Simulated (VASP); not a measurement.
Runs of VASP 6.6.1 on GaSb3. The structure is that of space group Pm-3m (No. 221), or close to it. The cells are those of the table. 

| task | cell | gap on the mesh (eV) | pressure (GPa) |
| --- | --- | --- | --- |
| single point | a = 4.647 Å, 4 atoms | none | 0.0 |
| relaxation of cell and atoms | relaxed to 10 GPa from a = 4.700 Å, 4 atoms | none | 9.9 |
| single point | a = 4.324 Å, 4 atoms | none | (a) |
| single point | a = 4.457 Å, 4 atoms | none | 10.0 |
| relaxation of cell and atoms | relaxed to 5 GPa from a = 4.700 Å, 4 atoms | none | 4.9 |

Alike in all rows: level PBEsol; potentials or basis VASP PAW PBE potentials, release 64 (Ga_d, Sb); no spin polarisation; k mesh 4 × 4 × 4; cutoff (eV) 500; smearing gaussian 0.02 eV.

Question: Fill in the values left out.

Answer: (a) 20.2.

Caveats: some runs use coarse meshes; the PAW data sets were made with another functional, which shifts forces and pressure a little; spin-orbit coupling is left out, which moves the levels of the heavy elements; the cell is relaxed towards a set pressure, so the run minimises the enthalpy, not the energy (at least some runs); the cell stands under pressure (at least some runs).

A k mesh can miss the band edges, and the runs leave out spin-orbit coupling on Ga, Sb.

A gap of «none» marks levels without a gap at the run's occupations.

Wall time of the runs with 4 atoms in the input: PBEsol single point (3 runs), 20 to 34 s each; PBEsol cell relaxation (2 runs), 63 to 79 s each. They ran on one MPI rank of Intel Xeon (Emerald Rapids) or Intel Xeon 8481C. Launch command: `mpirun -np 1 vasp_std > vasp.out`. The times give a sense of scale, and aren't a controlled comparison. The hosts were shared with other jobs.
